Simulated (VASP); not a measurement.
# Mn (Fm-3m) in VASP: further runs

The runs below take Mn through single point, with PBE.

Program: VASP 6.6.1. These are calculated values, not measurements. Logs are shortened: lines on timing, memory, paths and dates and some standing lists are left out, and cuts for length are marked.

**1. The cell of the first run**

The structure is cubic, space group Fm-3m (No. 225). The conventional cell has a = 3.501 Å, b = 3.501 Å, c = 3.501 Å, α = 90.00°, β = 90.00°, γ = 90.00°. Mn (site symmetry m-3m) has 12 Mn at 2.48 Å within 3.3 Å.

**2. Single point, PBE, collinear spin, ferromagnetic start**

INCAR

```
  PREC = Accurate
  ENCUT = 520
  EDIFF = 1E-6
  ISMEAR = 0
  SIGMA = 0.1
  LREAL = False
  LASPH = True
  NELM = 150
  ALGO = Fast
  ISIF = 2
  LWAVE = False
  LCHARG = False
  ISPIN = 2
  MAGMOM = 4.33
  LORBIT = 11
  LMAXMIX = 4
  GGA = PE
  NBANDS = 16
```

KPOINTS

```
regular mesh
0
Gamma
  8 8 8
```

POSCAR

```
Mn
1.0
    0.0000000000      1.7503659014      1.7503659014
    1.7503659014      0.0000000000      1.7503659014
    1.7503659014      1.7503659014      0.0000000000
Mn
1
Direct
    0.0000000000      0.0000000000      0.0000000000
```

Potentials or basis: VASP PAW PBE potentials, release 64 (Mn_pv).

Run with:

```
$ cat potpaw_PBE.64/Mn_pv/POTCAR > POTCAR
$ mpirun -np 1 vasp_std > vasp.out
```

OUTCAR:

```text
PREC = Accurate
   ENCUT = 520
   EDIFF = 1E-6
   ISMEAR = 0
   LREAL = False
   LASPH = True
   NELM = 150
   ISIF = 2
   ISPIN = 2
   LORBIT = 11
   GGA = PE

 ion  position               nearest neighbor table
   1  0.000  0.000  0.000-

  LATTYP: Found a face centered cubic cell.
 ALAT       =     3.5007318028

  Lattice vectors:

 A1 = (   0.0000000000,   1.7503659014,   1.7503659014)
 A2 = (   1.7503659014,   0.0000000000,   1.7503659014)
 A3 = (   1.7503659014,   1.7503659014,   0.0000000000)

Analysis of symmetry for initial positions (statically):
=====================================================================
 Subroutine PRICEL returns:
 Original cell was already a primitive cell.

 Routine SETGRP: Setting up the symmetry group for a
 face centered cubic supercell.

 Subroutine GETGRP returns: Found 48 space group operations
 (whereof 48 operations were pure point group operations)
 out of a pool of 48 trial point group operations.

The static configuration has the point symmetry O_h .

Analysis of symmetry for dynamics (positions and initial velocities):
=====================================================================
 Subroutine PRICEL returns:
 Original cell was already a primitive cell.

 Routine SETGRP: Setting up the symmetry group for a
 face centered cubic supercell.

 Subroutine GETGRP returns: Found 48 space group operations
 (whereof 48 operations were pure point group operations)
 out of a pool of 48 trial point group operations.

The dynamic configuration has the point symmetry O_h .

Analysis of structural, dynamic, and magnetic symmetry:
=====================================================================
 Subroutine PRICEL returns:
 Original cell was already a primitive cell.

 Routine SETGRP: Setting up the symmetry group for a
 face centered cubic supercell.

 Subroutine GETGRP returns: Found 48 space group operations
 (whereof 48 operations were pure point group operations)
 out of a pool of 48 trial point group operations.

The overall configuration has the point symmetry O_h .

 Subroutine INISYM returns: Found 48 space group operations
 (whereof 48 operations are pure point group operations),
 and found     1 'primitive' translations

----------------------------------------------------------------------------------------

                                     Primitive cell

  volume of cell :      10.7255

  direct lattice vectors                    reciprocal lattice vectors
     0.000000000  1.750365901  1.750365901    -0.285654559  0.285654559  0.285654559
     1.750365901  0.000000000  1.750365901     0.285654559 -0.285654559  0.285654559
     1.750365901  1.750365901  0.000000000     0.285654559  0.285654559 -0.285654559

  length of vectors
     2.475391197  2.475391197  2.475391197     0.494768210  0.494768210  0.494768210

  position of ions in fractional coordinates (direct lattice)
     0.000000000  0.000000000  0.000000000

  ion indices of the primitive-cell ions
   primitive index   ion index
                 1           1

----------------------------------------------------------------------------------------

 KPOINTS: regular mesh

Automatic generation of k-mesh.
 Grid dimensions read from file:
 generate k-points for:    8    8    8

 Generating k-lattice:

  Cartesian coordinates                     Fractional coordinates (reciprocal lattice)
    -0.035706820  0.035706820  0.035706820     0.125000000  0.000000000  0.000000000
     0.035706820 -0.035706820  0.035706820     0.000000000  0.125000000  0.000000000
     0.035706820  0.035706820 -0.035706820     0.000000000  0.000000000  0.125000000

  Length of vectors
     0.061846026  0.061846026  0.061846026

  Shift w.r.t. Gamma in fractional coordinates (k-lattice)
     0.000000000  0.000000000  0.000000000

 Subroutine IBZKPT returns following result:
 ===========================================

 Found     29 irreducible k-points:

 Following reciprocal coordinates:
            Coordinates               Weight
  0.000000  0.000000  0.000000      1.000000
  0.125000  0.000000  0.000000      8.000000
  0.250000  0.000000  0.000000      8.000000
  0.375000  0.000000  0.000000      8.000000
  0.500000  0.000000  0.000000      4.000000
  0.125000  0.125000  0.000000      6.000000
[... 16 lines left out ...]
  0.500000  0.250000  0.125000     48.000000
 -0.375000  0.250000  0.125000     24.000000
 [... further k-points ...]
   k-points           NKPTS =     29   k-points in BZ     NKDIM =     29   number of bands    NBANDS=     16
   number of dos      NEDOS =    301   number of ions     NIONS =      1
   total plane-waves  NPLWV =   5832
   dimension x,y,z NGX =    18 NGY =   18 NGZ =   18
   dimension x,y,z NGXF=    36 NGYF=   36 NGZF=   36
   ions per type =               1
   NGX,Y,Z   is equivalent  to a cutoff of  12.09, 12.09, 12.09 a.u.
   NGXF,Y,Z  is equivalent  to a cutoff of  24.18, 24.18, 24.18 a.u.
 SYSTEM =  unknown system
   PREC   = accura    normal or accurate (medium, high low for compatibility)
   ISTART =      0    job   : 0-new  1-cont  2-samecut
   ICHARG =      2    charge: 1-file 2-atom 10-const
   ISPIN  =      2    spin polarized calculation?
   LNONCOLLINEAR =      F non collinear calculations
   LSORBIT =      F    spin-orbit coupling
   LASPH  =      T    aspherical Exc in radial PAW
   ENCUT  =  520.0 eV  38.22 Ry    6.18 a.u.   4.60  4.60  4.60*2*pi/ulx,y,z
   NELM   =    150;   NELMIN=  2; NELMDL= -5     # of ELM steps
   EDIFF  = 0.1E-05   stopping-criterion for ELM
   LREAL  =      F    real-space projection
   EDIFFG = 0.1E-04   stopping-criterion for IOM
   NSW    =      0    number of steps for IOM
   IBRION =     -1    ionic relax: 0-MD 1-quasi-New 2-CG
   NFREE  =      0    steps in history (QN), initial steepest desc. (CG)
   ISIF   =      2    stress and relaxation
   ISYM   =      2    0-nonsym 1-usesym 2-fastsym
   POTIM  = 0.5000    time-step for ionic-motion
   TEBEG  =    0.0;   TEEND  =   0.0 temperature during run
   PSTRESS=    0.0 pullay stress
   NELECT =      13.0000    total number of electrons
   NUPDOWN=      -1.0000    fix difference up-down
   EMIN   =  10.00;   EMAX   =-10.00  energy-range for DOS
   EFERMI =   0.00;   METHOD = LEGACY
   ISMEAR =     0;   SIGMA  =   0.10  broadening in eV -4-tet -1-fermi 0-gaus
   EFERMI_NEDOS =   21; number of points for ismear=-14 and -15
   IALGO  =     68    algorithm
   IMIX   =      4    mixing-type and parameters
     AMIX     =   0.40;   BMIX     =  1.00
     AMIX_MAG =   1.60;   BMIX_MAG =  1.00
  volume/ion in A,a.u.               =      10.73        72.38
  Fermi-wavevector in a.u.,A,eV,Ry     =   1.745489  3.298496 41.453301  3.046732
  Thomas-Fermi vector in A             =   2.817166
   LORBIT       =     11    0 simple, 1 ext, 2 COOP (PROOUT), +10 PAW based schemes
   GGA     = PE    functional components
   LHFCALC =     F    Hartree Fock is set to
   AEXX    =    0.0000 exact exchange contribution
   IVDW    =     0    specifies the selected vdW correction
   LEPSILON=     F    determine dielectric tensor
   LRPA    =     F    only Hartree local field effects (RPA)
 spin polarized calculation
 RMM-DIIS sequential band-by-band and
 Gauss-broadening in eV      SIGMA  =   0.10
  energy-cutoff  :      520.00
  volume of cell :       10.73
 maximum number of plane-waves:       303
   NGX =  9   NGY =  9   NGZ =  9

 number of electron      12.9999999 magnetization       0.1200277

 number of electron      12.9999999 magnetization      -0.0018900

 Free energy of the ion-electron system (eV)
  ---------------------------------------------------
  ext. energy  EPLUGINS =         0.00000000
  ---------------------------------------------------
  free energy    TOTEN  =        -8.91834239 eV

  energy without entropy =       -8.91210031  energy(sigma->0) =       -8.91522135

 E-fermi :  10.5936     XC(G=0): -14.0318

 val. band max:       10.4173201612   @ k =   0.5000   0.2500   0.1250
 cond. band min:      10.5977942055   @ k =  -0.1250   0.1250   0.0000
 fundamental gap:      0.1804740443
 Fermi energy:        10.5935637798

 spin component 1

 k-point     1 :       0.0000    0.0000    0.0000
  band No.  band energies     occupation
      1     -37.1093      1.00000
      2     -37.1093      1.00000
      3     -37.1093      1.00000
      4       2.2109      1.00000
      5       9.3885      1.00000
      6       9.3885      1.00000
[... 8 lines left out ...]
     15      43.1796      0.00000
     16      43.1797      0.00000
[... 419 lines left out ...]
 k-point    24 :      -0.3750    0.2500    0.1250
  band No.  band energies     occupation
      1     -37.7658      1.00000
      2     -37.4081      1.00000
      3     -37.2722      1.00000
      4       7.1138      1.00000
      5       8.0001      1.00000
      6       9.1325      1.00000
[... 8 lines left out ...]
     15      42.2032      0.00000
     16      47.1416      0.00000

 [... further k-points ...]

 spin component 2

 k-point     1 :       0.0000    0.0000    0.0000
  band No.  band energies     occupation
      1     -37.1114      1.00000
      2     -37.1114      1.00000
      3     -37.1114      1.00000
      4       2.2105      1.00000
      5       9.3874      1.00000
      6       9.3874      1.00000
[... 8 lines left out ...]
     15      43.1791      0.00000
     16      43.1791      0.00000
[... 419 lines left out ...]
 k-point    24 :      -0.3750    0.2500    0.1250
  band No.  band energies     occupation
      1     -37.7678      1.00000
      2     -37.4102      1.00000
      3     -37.2742      1.00000
      4       7.1130      1.00000
      5       7.9980      1.00000
      6       9.1317      1.00000
[... 8 lines left out ...]
     15      42.2017      0.00000
     16      47.1412      0.00000

 [... further k-points ...]

------------------------ aborting loop because EDIFF is reached ----------------------------------------

  FORCE on cell =-STRESS in cart. coord.  units (eV):
  Direction    XX          YY          ZZ          XY          YZ          ZX
  --------------------------------------------------------------------------------------
  -------------------------------------------------------------------------------------
  Total        0.0040857      0.0040857      0.0040857      0.0000000      0.0000000      0.0000000
  in kB        0.6103268      0.6103268      0.6103268      0.0000000      0.0000000      0.0000000
  external PRESSURE =       0.6103268 kB  Pullay stress =       0.0000000 kB

 VOLUME and BASIS-vectors are now :
 -----------------------------------------------------------------------------
  energy-cutoff  :      520.00
  volume of cell :       10.73
      direct lattice vectors                 reciprocal lattice vectors
     0.000000000  1.750365901  1.750365901    -0.285654559  0.285654559  0.285654559
     1.750365901  0.000000000  1.750365901     0.285654559 -0.285654559  0.285654559
     1.750365901  1.750365901  0.000000000     0.285654559  0.285654559 -0.285654559

 POSITION                                       TOTAL-FORCE (eV/Angst)
 -----------------------------------------------------------------------------------
      0.00000      0.00000      0.00000         0.000000      0.000000      0.000000
 -----------------------------------------------------------------------------------
    total drift:                                0.000000     -0.000000     -0.000000

  FREE ENERGIE OF THE ION-ELECTRON SYSTEM (eV)
  ---------------------------------------------------
  free  energy   TOTEN  =        -8.9183423927 eV

  energy  without entropy=       -8.9121003051  energy(sigma->0) =       -8.91522135

 total charge

# of ion       s       p       d       tot
------------------------------------------
    1        0.427   6.403   5.157  11.987

 magnetization (x)

# of ion       s       p       d       tot
------------------------------------------
    1        0.000   0.000  -0.001  -0.001
```

Wall time 18 s (1 thread of Intel Xeon Platinum 8259CL at 2.50GHz (Skylake/Cascade Lake), shared host); peak memory 0.12 GiB.

Results:

```
Free energy                                           : -8.9183 eV
Pressure                                              : 0.1 GPa
Net moment                                            : 0.00 μB per cell
Valence electrons inside the program's atomic spheres : Mn 11.99
```

Levels at points of the mesh, in eV from the Fermi level:
Spin up:
```tsv
k point	band 4	band 5	band 6	band 7	band 8	band 9	band 10	band 11
(0.00, 0.00, 0.00)	-8.38	-1.21	-1.21	-1.21	0.49	0.49	21.33	27.17
(0.50, 0.00, 0.00)	-4.61	-1.32	-1.32	0.43	1.66	1.66	9.00	20.16
(0.50, 0.50, 0.00)	-4.80	-3.99	1.63	1.97	1.97	3.47	12.24	15.86
```
Spin down:
| k point | band 5 | band 6 | band 7 | band 8 | band 9 | band 10 |
| --- | --- | --- | --- | --- | --- | --- |
| (0.00, 0.00, 0.00) | -1.21 | -1.21 | -1.21 | 0.49 | 0.49 | 21.33 |
| (0.50, 0.00, 0.00) | -1.32 | -1.32 | 0.43 | 1.66 | 1.66 | 9.00 |
| (0.50, 0.50, 0.00) | -3.99 | 1.62 | 1.97 | 1.97 | 3.47 | 12.24 |

Caveat: the k points lie up to 0.39 Å⁻¹ apart; the starting moments collapsed, and a magnetic state may lie lower.

**3. Single point, PBE**

INCAR

```
SYSTEM = Mn
  PREC = Accurate
  ENCUT = 520
  EDIFF = 1E-6
  ISMEAR = 0
  SIGMA = 0.1
  LREAL = .FALSE.
  LASPH = .TRUE.
  NELM = 80
  ALGO = Normal
  ISIF = 2
  LWAVE = .FALSE.
  LCHARG = .TRUE.
  GGA = PE
  LELF = .TRUE.
  LVHAR = .TRUE.
  NBANDS = 12
```

KPOINTS

```
regular mesh
0
G
  20 20 20
  0 0 0
```

POSCAR

```
Mn
1.0
    0.0000000000      1.7512811919      1.7512811919
    1.7512811919      0.0000000000      1.7512811919
    1.7512811919      1.7512811919      0.0000000000
Mn
1
Direct
    0.0000000000      0.0000000000      0.0000000000
```

Potentials or basis: VASP PAW PBE potentials, release 64 (Mn_pv).

Run with:

```
$ cat potpaw_PBE.64/Mn_pv/POTCAR > POTCAR
$ mpirun -np 1 vasp_std > vasp.out
```

OUTCAR:

```text
SYSTEM = Mn
   PREC = Accurate
   ENCUT = 520
   EDIFF = 1E-6
   ISMEAR = 0
   LREAL = .FALSE.
   LASPH = .TRUE.
   NELM = 80
   ISIF = 2
   GGA = PE

 ion  position               nearest neighbor table
   1  0.000  0.000  0.000-

  LATTYP: Found a face centered cubic cell.
 ALAT       =     3.5025623838

  Lattice vectors:

 A1 = (   0.0000000000,   1.7512811919,   1.7512811919)
 A2 = (   1.7512811919,   0.0000000000,   1.7512811919)
 A3 = (   1.7512811919,   1.7512811919,   0.0000000000)

Analysis of symmetry for initial positions (statically):
=====================================================================
 Subroutine PRICEL returns:
 Original cell was already a primitive cell.

 Routine SETGRP: Setting up the symmetry group for a
 face centered cubic supercell.

 Subroutine GETGRP returns: Found 48 space group operations
 (whereof 48 operations were pure point group operations)
 out of a pool of 48 trial point group operations.

The static configuration has the point symmetry O_h .

Analysis of symmetry for dynamics (positions and initial velocities):
[... 169 lines left out ...]
      4       2.1950      2.00000
      5       9.3561      2.00000
      6       9.3561      2.00000
      7       9.3561      2.00000
      8      11.0437      0.00000
      9      11.0437      0.00000
     10      31.9027      0.00000
     11      37.7179      0.00000
     12      37.7179      0.00000
[... 331 lines left out ...]
 k-point    24 :      -0.3500    0.0500    0.0000
  band No.  band energies     occupation
      1     -37.7845      2.00000
      2     -37.2552      2.00000
      3     -37.2303      2.00000
      4       5.8010      2.00000
      5       9.3250      2.00000
      6       9.4231      2.00000
      7       9.4407      2.00000
      8      11.6586      0.00000
      9      12.1348      0.00000
     10      22.3780      0.00000
     11      31.1985      0.00000
     12      35.7381      0.00000

 [... further k-points ...]

------------------------ aborting loop because EDIFF is reached ----------------------------------------

  FORCE on cell =-STRESS in cart. coord.  units (eV):
  Direction    XX          YY          ZZ          XY          YZ          ZX
  --------------------------------------------------------------------------------------
  -------------------------------------------------------------------------------------
  Total       -0.0081660     -0.0081660     -0.0081660      0.0000000     -0.0000000      0.0000000
  in kB       -1.2179363     -1.2179363     -1.2179363      0.0000000     -0.0000000      0.0000000
  external PRESSURE =      -1.2179363 kB  Pullay stress =       0.0000000 kB

 VOLUME and BASIS-vectors are now :
 -----------------------------------------------------------------------------
  energy-cutoff  :      520.00
  volume of cell :       10.74
      direct lattice vectors                 reciprocal lattice vectors
     0.000000000  1.751281192  1.751281192    -0.285505265  0.285505265  0.285505265
     1.751281192  0.000000000  1.751281192     0.285505265 -0.285505265  0.285505265
     1.751281192  1.751281192  0.000000000     0.285505265  0.285505265 -0.285505265

 POSITION                                       TOTAL-FORCE (eV/Angst)
 -----------------------------------------------------------------------------------
      0.00000      0.00000      0.00000        -0.000000      0.000000      0.000000
 -----------------------------------------------------------------------------------
    total drift:                                0.000000     -0.000000     -0.000000

  FREE ENERGIE OF THE ION-ELECTRON SYSTEM (eV)
  ---------------------------------------------------
  free  energy   TOTEN  =        -8.9196010036 eV

  energy  without entropy=       -8.9119845067  energy(sigma->0) =       -8.91579276
```

It took 25 s on 1 thread of Intel Xeon Platinum 8259CL at 2.50GHz (Skylake/Cascade Lake), shared host; peak memory 0.14 GiB.

What came out:

| Property | Result |
| --- | --- |
| Free energy | -8.9196 eV |
| Pressure | -0.1 GPa |

Caveat: the run has no spin polarisation.
